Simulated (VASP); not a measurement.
# Hf36N (a cell with a defect) in VASP: notebook, part 2 of 2

VASP 6.6.1. The steps go on from the part before.

## (3) Single point, PBE

File INCAR:

```
SYSTEM = Hf36N
PREC = Accurate
ENCUT = 520
EDIFF = 1E-6
ISMEAR = 1
SIGMA = 0.1
LREAL = Auto
LASPH = .True.
NELM = 100
ALGO = Normal
ISIF = 2
LWAVE = .False.
LCHARG = .True.
GGA = PE
LELF = .True.
LVHAR = .True.
NBANDS = 206
LUSENCCL = .False.
```

File KPOINTS:

```
Automatic mesh
0
Gamma
  2 2 2
  0 0 0
```

File POSCAR:

```
Hf36N
1.0
    9.6169400400      0.0000000000      0.0000000000
   -4.8084700200      8.3285143800      0.0000000000
    0.0000000000      0.0000000000     10.1215442000
Hf N
36 1
Direct
    0.1044273486      0.2254185938      0.1215677149
    0.1915700928      0.0915141603      0.3781096959
    0.1032980419      0.2175881457      0.6299586184
    0.2226254762      0.1145372340      0.8781107729
    0.1118455296      0.5533609945      0.1284735782
    0.2231581280      0.4420392200      0.3773490413
    0.1079797928      0.5572253091      0.6228410285
    0.2180207864      0.4472370257      0.8727933036
    0.1034579989      0.8828586546      0.1221567555
    0.2206367972      0.7810413362      0.3750031542
    0.1128945970      0.8890005663      0.6329785133
    0.2195244862      0.7742337596      0.8774506957
    0.4490220974      0.2161647225      0.1189283943
    0.5539705824      0.1112239179      0.3795679715
    0.4367190834      0.2284768823      0.6262463390
    0.5518578810      0.1133990958      0.8686709089
    0.4397629261      0.5607489868      0.1215915255
    0.5737374393      0.4736657488      0.3780817358
    0.4476309836      0.5619118592      0.6299321402
    0.5506038224      0.4425671653      0.8781073149
    0.4463095845      0.8934167200      0.1218742887
    0.5477874543      0.7812637048      0.3741163330
    0.4405141130      0.8867547876      0.6265025252
    0.5581446607      0.7825336792      0.8758816664
    0.7717826081      0.2188827343      0.1219010633
    0.8839786644      0.1174329485      0.3741187041
    0.7784520925      0.2246968564      0.6264704155
    0.8826217899      0.1070606304      0.8758747504
    0.7823369451      0.5617413606      0.1221271157
    0.8841812642      0.4446173508      0.3749983130
    0.7761847361      0.5522927368      0.6330023239
    0.8909703474      0.4456266545      0.8774464474
    0.7784544434      0.8867468630      0.1290796122
    0.8918201218      0.7733929133      0.3811843256
    0.7743498434      0.8908546785      0.6197688689
    0.8848464690      0.7803957229      0.8736386292
    0.3902911251      0.2749376294      0.2987884003
```

Potentials or basis: VASP PAW PBE potentials, release 64 (Hf_pv, N).

Launch:

```bash
$ cat potpaw_PBE.64/Hf_pv/POTCAR potpaw_PBE.64/N/POTCAR > POTCAR
$ mpirun -np 1 vasp_std > vasp.out
```

OUTCAR:

```text
SYSTEM = Hf36N
   PREC = Accurate
   ENCUT = 520
   EDIFF = 1E-6
   ISMEAR = 1
   LREAL = Auto
   LASPH = .True.
   NELM = 100
   ISIF = 2
   GGA = PE

 ion  position               nearest neighbor table
   1  0.104  0.225  0.122-  28 3.10   4 3.12   5 3.12   8 3.12  26 3.15   6 3.16  25 3.17   2 3.19
                            33 3.20  17 3.22   9 3.29  13 3.36
   2  0.192  0.092  0.378-  37 2.01  34 2.98  11 3.09  26 3.09   3 3.12   9 3.12  10 3.14   1 3.19
                             6 3.23  15 3.24  13 3.39  14 3.39  18 3.68
   3  0.103  0.218  0.630-  28 3.09   8 3.11   2 3.12   4 3.12  35 3.15  15 3.16  27 3.16   6 3.17
                            26 3.17  11 3.21   7 3.24  19 3.31
   4  0.223  0.115  0.878-  13 3.08  15 3.11  11 3.11   1 3.12   3 3.12   9 3.13  20 3.15  16 3.17
                             8 3.22  36 3.23  28 3.23  12 3.26
   5  0.112  0.553  0.128-  17 3.12   1 3.12   6 3.13   8 3.13  30 3.13  10 3.13  12 3.14  32 3.14
                             9 3.21  29 3.21  21 3.24  25 3.24
   6  0.223  0.442  0.377-   5 3.13   7 3.14  17 3.16   1 3.16  19 3.17   3 3.17  26 3.19  22 3.19
                             2 3.23  18 3.23  10 3.27  30 3.27
   7  0.108  0.557  0.623-   8 3.12  30 3.13  10 3.13   6 3.14  32 3.15  12 3.15  11 3.17  31 3.17
                            27 3.18  23 3.18   3 3.24  19 3.24
   8  0.218  0.447  0.873-   3 3.11  19 3.11  17 3.12   1 3.12   7 3.12   5 3.13  12 3.14  32 3.14
                            20 3.22   4 3.22  24 3.25  28 3.25
   9  0.103  0.883  0.122-  29 3.09  12 3.10  36 3.11   2 3.12   4 3.13  10 3.14  33 3.15  34 3.16
[... 40 lines left out ...]
                             5 3.21  25 3.25  13 3.27  17 3.29
  30  0.884  0.445  0.375-   7 3.13  34 3.13   5 3.13  18 3.13  27 3.14  29 3.14  26 3.15  31 3.17
                            25 3.18  14 3.19  10 3.24   6 3.27
  31  0.776  0.552  0.633-  32 3.09  36 3.09  18 3.09  20 3.11  34 3.14  27 3.16   7 3.17  30 3.17
                            15 3.19  19 3.21  11 3.24  35 3.27
  32  0.891  0.446  0.877-  31 3.09  29 3.10  25 3.11  27 3.14   5 3.14   8 3.14   7 3.15  12 3.16
                            28 3.22  16 3.23  36 3.25  20 3.26
  33  0.778  0.887  0.129-  36 3.13  22 3.14  26 3.14  29 3.15   9 3.15  24 3.15  28 3.15  34 3.17
                             1 3.20  17 3.20  25 3.23  21 3.23
  34  0.892  0.773  0.381-  18 2.97   2 2.98  35 3.11  30 3.13  10 3.13  11 3.14  31 3.14   9 3.16
                            29 3.16  33 3.17  26 3.35  22 3.35
  35  0.774  0.891  0.620-  34 3.11  22 3.12  26 3.12  19 3.15   3 3.15  28 3.16  24 3.16  36 3.16
                            23 3.19  27 3.19  11 3.27  31 3.27
  36  0.885  0.780  0.874-  11 3.09  31 3.09  29 3.11   9 3.11  33 3.13  24 3.15  28 3.15  35 3.16
                             4 3.23  20 3.23  12 3.25  32 3.25
  37  0.390  0.275  0.299-   2 2.01  18 2.01  13 2.07

  LATTYP: Found a hexagonal cell.
 ALAT       =     9.6169400400
 C/A-ratio  =     1.0524703448

  Lattice vectors:

 A1 = (   9.6169400400,   0.0000000000,   0.0000000000)
 A2 = (  -4.8084700200,   8.3285143800,   0.0000000000)
 A3 = (   0.0000000000,   0.0000000000,  10.1215442000)

Analysis of symmetry for initial positions (statically):
=====================================================================
 Subroutine PRICEL returns:
 Original cell was already a primitive cell.

 Routine SETGRP: Setting up the symmetry group for a
 hexagonal supercell.

 Subroutine GETGRP returns: Found  1 space group operations
 (whereof  1 operations were pure point group operations)
 out of a pool of 24 trial point group operations.

The static configuration has the point symmetry C_1 .

Analysis of symmetry for dynamics (positions and initial velocities):
=====================================================================
 Subroutine PRICEL returns:
 Original cell was already a primitive cell.

 Routine SETGRP: Setting up the symmetry group for a
 hexagonal supercell.
[... 147 lines left out ...]
   NGXF,Y,Z  is equivalent  to a cutoff of  24.89, 24.89, 26.28 a.u.
 SYSTEM =  Hf36N
   PREC   = accura    normal or accurate (medium, high low for compatibility)
   ISTART =      0    job   : 0-new  1-cont  2-samecut
   ICHARG =      2    charge: 1-file 2-atom 10-const
   ISPIN  =      1    spin polarized calculation?
   LNONCOLLINEAR =      F non collinear calculations
   LSORBIT =      F    spin-orbit coupling
   LASPH  =      T    aspherical Exc in radial PAW
   ENCUT  =  520.0 eV  38.22 Ry    6.18 a.u.  17.88 17.88 18.82*2*pi/ulx,y,z
   NELM   =    100;   NELMIN=  2; NELMDL= -5     # of ELM steps
   EDIFF  = 0.1E-05   stopping-criterion for ELM
   LREAL  =      T    real-space projection
   EDIFFG = 0.1E-04   stopping-criterion for IOM
   NSW    =      0    number of steps for IOM
   IBRION =     -1    ionic relax: 0-MD 1-quasi-New 2-CG
   NFREE  =      0    steps in history (QN), initial steepest desc. (CG)
   ISIF   =      2    stress and relaxation
   ISYM   =      2    0-nonsym 1-usesym 2-fastsym
   POTIM  = 0.5000    time-step for ionic-motion
   TEBEG  =    0.0;   TEEND  =   0.0 temperature during run
   PSTRESS=    0.0 pullay stress
   NELECT =     365.0000    total number of electrons
   NUPDOWN=      -1.0000    fix difference up-down
   EMIN   =  10.00;   EMAX   =-10.00  energy-range for DOS
   EFERMI =   0.00;   METHOD = LEGACY
   ISMEAR =     1;   SIGMA  =   0.10  broadening in eV -4-tet -1-fermi 0-gaus
   EFERMI_NEDOS =   21; number of points for ismear=-14 and -15
   IALGO  =     38    algorithm
   IMIX   =      4    mixing-type and parameters
     AMIX     =   0.40;   BMIX     =  1.00
     AMIX_MAG =   1.60;   BMIX_MAG =  1.00
  volume/ion in A,a.u.               =      21.91       147.86
  Fermi-wavevector in a.u.,A,eV,Ry     =   1.254745  2.371124 21.420799  1.574384
  Thomas-Fermi vector in A             =   2.388535
   LORBIT       =      0    0 simple, 1 ext, 2 COOP (PROOUT), +10 PAW based schemes
   GGA     = PE    functional components
   LHFCALC =     F    Hartree Fock is set to
   AEXX    =    0.0000 exact exchange contribution
   IVDW    =     0    specifies the selected vdW correction
   LEPSILON=     F    determine dielectric tensor
   LRPA    =     F    only Hartree local field effects (RPA)
 non-spin polarized calculation
 Methfessel and Paxton  Order N= 1 SIGMA  =   0.10
  energy-cutoff  :      520.00
  volume of cell :      810.68
 maximum number of plane-waves:     21890
 NGX is ok and might be reduce to    72

 number of electron     364.9999994 magnetization

 Free energy of the ion-electron system (eV)
  ---------------------------------------------------
  ext. energy  EPLUGINS =         0.00000000
  ---------------------------------------------------
  free energy    TOTEN  =      -366.61602333 eV

  energy without entropy =     -366.61198306  energy(sigma->0) =     -366.61467657

 E-fermi :   4.9642     XC(G=0): -11.2942

 val. band max:        4.9614502705   @ k =   0.5000   0.0000   0.0000
 cond. band min:       4.9665281157   @ k =   0.5000   0.5000   0.0000
 fundamental gap:      0.0050778452
 Fermi energy:         4.9641501360

 k-point     1 :       0.0000    0.0000    0.0000
  band No.  band energies     occupation
      1     -26.1248      2.00000
      2     -25.9990      2.00000
      3     -25.9566      2.00000
      4     -25.9542      2.00000
      5     -25.9451      2.00000
      6     -25.9412      2.00000
[... 1565 lines left out ...]
    193       5.4030     -0.00000
    194       5.4333     -0.00000
 [bands above 194 left out]

------------------------ aborting loop because EDIFF is reached ----------------------------------------

  FORCE on cell =-STRESS in cart. coord.  units (eV):
  Direction    XX          YY          ZZ          XY          YZ          ZX
  --------------------------------------------------------------------------------------
  -------------------------------------------------------------------------------------
  Total        2.6550703      4.9842528      8.8501045      2.0272948      0.2717220     -0.4681070
  in kB        5.2472939      9.8505259     17.4907228      4.0066026      0.5370122     -0.9251337
  external PRESSURE =      10.8628475 kB  Pullay stress =       0.0000000 kB

 VOLUME and BASIS-vectors are now :
 -----------------------------------------------------------------------------
  energy-cutoff  :      520.00
  volume of cell :      810.68
      direct lattice vectors                 reciprocal lattice vectors
     9.616940040  0.000000000  0.000000000     0.103983179  0.060034717 -0.000000000
    -4.808470020  8.328514380  0.000000000     0.000000000  0.120069433  0.000000000
     0.000000000  0.000000000 10.121544200     0.000000000 -0.000000000  0.098799154

 POSITION                                       TOTAL-FORCE (eV/Angst)
 -----------------------------------------------------------------------------------
     -0.07965      1.87740      1.23045        -0.003243     -0.011661      0.008792
      1.40227      0.76218      3.82705         0.055352      0.013922      0.002999
     -0.05286      1.81219      6.37615         0.005265     -0.013979      0.009836
      1.59023      0.95393      8.88784         0.000907     -0.019460      0.000091
     -1.58521      4.60868      1.30035         0.025761     -0.014689     -0.002149
      0.02057      3.68153      3.81936         0.033809     -0.019573      0.007536
[... 29 lines left out ...]
      4.75701      6.49954      8.84257         0.020555     -0.012608      0.021606
      2.43138      2.28982      3.02420        -0.466404      0.269717     -0.431117
 -----------------------------------------------------------------------------------
    total drift:                               -0.004892     -0.001062      0.009546

  FREE ENERGIE OF THE ION-ELECTRON SYSTEM (eV)
  ---------------------------------------------------
  free  energy   TOTEN  =      -366.6160233276 eV

  energy  without entropy=     -366.6119830600  energy(sigma->0) =     -366.61467657
```

Run time: 8 min. Hardware: 1 × NVIDIA H100 80GB with 1 thread of AMD EPYC 7R13 (Zen 3), shared host; peak memory 2.1 GiB.

What came out:

- Free energy: -366.6160 eV
- Pressure: 1.1 GPa
- Largest force: 0.690 eV/Å
- Band gap on the k mesh: zero (an odd number of electrons rules out a gap without spin polarisation)

Forces on the atoms (eV/Å):
```
Hf  -0.003 -0.012  0.009
Hf   0.055  0.014  0.003
Hf   0.005 -0.014  0.010
Hf   0.001 -0.019  0.000
Hf   0.026 -0.015 -0.002
Hf   0.034 -0.020  0.008
Hf   0.016 -0.009  0.019
Hf   0.022 -0.013  0.014
Hf   0.010 -0.028  0.015
Hf   0.010 -0.020  0.021
Hf   0.020 -0.017  0.012
Hf   0.015 -0.003  0.011
Hf   0.005 -0.002 -0.022
Hf  -0.059  0.035  0.013
Hf  -0.001  0.001  0.091
Hf   0.025 -0.016  0.002
Hf   0.009  0.009  0.009
Hf   0.015 -0.055  0.004
Hf   0.015  0.001  0.010
Hf   0.018  0.009  0.000
Hf   0.020 -0.004  0.017
Hf   0.023  0.018  0.015
Hf   0.011 -0.008 -0.004
Hf   0.009 -0.005  0.008
Hf   0.014 -0.015  0.018
Hf  -0.005 -0.029  0.016
Hf   0.012 -0.007 -0.004
Hf   0.010 -0.005  0.008
Hf   0.029  0.005  0.015
Hf   0.022  0.000  0.021
Hf   0.025 -0.009  0.012
Hf   0.010 -0.011  0.012
Hf   0.019 -0.011  0.000
Hf  -0.003  0.001  0.017
Hf   0.010 -0.006  0.032
Hf   0.021 -0.013  0.022
N   -0.466  0.270 -0.431
```

Stress tensor (GPa, compression positive):
```
 0.52  0.40 -0.09
 0.40  0.99  0.05
-0.09  0.05  1.75
```

Levels at points of the mesh, in eV from the Fermi level:
```csv
k point,band 180,band 181,band 182,band 183,band 184,band 185,band 186,band 187
"(0.00, 0.00, 0.00)",-0.23,-0.20,-0.15,-0.05,0.11,0.17,0.25,0.30
"(0.50, 0.00, 0.00)",-0.33,-0.20,-0.14,-0.09,-0.04,0.00,0.02,0.05
"(0.00, 0.50, 0.00)",-0.33,-0.20,-0.14,-0.09,-0.05,0.00,0.02,0.05
"(0.50, 0.50, 0.00)",-0.29,-0.19,-0.12,-0.01,-0.01,0.00,0.01,0.04
"(0.00, 0.00, 0.50)",-0.15,-0.12,-0.09,-0.05,0.08,0.12,0.13,0.15
"(0.50, 0.00, 0.50)",-0.06,0.04,0.07,0.12,0.15,0.20,0.25,0.27
"(0.00, 0.50, 0.50)",-0.06,0.04,0.07,0.12,0.15,0.20,0.25,0.27
"(0.50, 0.50, 0.50)",-0.03,0.02,0.06,0.12,0.14,0.19,0.21,0.29
```

Caveat: the k points lie up to 0.38 Å⁻¹ apart, too coarse for converged energies and pressures of a metal; spin-orbit coupling is left out, which moves the levels of the heavy elements.
